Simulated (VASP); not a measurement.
MgCdTeS, 4 atoms in the cell. Symmetry: P3m1, No. 156, trigonal system. The conventional cell has a = 4.724 Å, b = 4.724 Å, c = 5.501 Å, α = 90.00°, β = 90.00°, γ = 120.00°. Mg (site symmetry 3m) has 3 S at 2.78 Å and 3 Te at 3.66 Å and 3 Cd at 3.70 Å within 3.7 Å. Cd (site symmetry 3m) has 1 S at 1.94 Å within 2.6 Å. Within 3.8 Å of Te (site symmetry 3m) lie 3 Cd at 2.79 Å and 3 Mg at 3.66 Å and 3 S at 3.71 Å. S (site symmetry 3m) has 1 Cd at 1.94 Å within 2.6 Å. The cell was built from a structure type or drawn by symmetry, and may not be a known phase.

| Item | Value |
| --- | --- |
| Program | VASP 6.6.1 |
| Task | single point |
| Functional | PBE |
| Potentials or basis | VASP PAW PBE potentials, release 64 (Mg, Cd, Te, S) |
| Cutoff | 600 eV |
| k mesh | 6 × 6 × 4 |
| Occupations | gaussian, width 0.1 eV |
| Spin | no spin polarisation |
| Dipole correction | no |
| Further INCAR settings | ALGO = Normal; EDIFF = 1e-06; NBANDS = 21 |

Potentials or basis: VASP PAW PBE potentials, release 64 (Mg, Cd, Te, S).

Command:

```console
$ cat potpaw_PBE.64/Mg/POTCAR potpaw_PBE.64/Cd/POTCAR potpaw_PBE.64/Te/POTCAR potpaw_PBE.64/S/POTCAR > POTCAR
$ mpirun -np 1 vasp_std > vasp.out
```

Hardware: 1 thread of Intel Xeon 8259CL (shared host).

Task: How long does it take, and how much memory?

Result: It took 2.6 min on 1 thread of Intel Xeon 8259CL, with other jobs on the host, peak memory 0.31 GiB. Counts: scf iterations 14, k points 24.
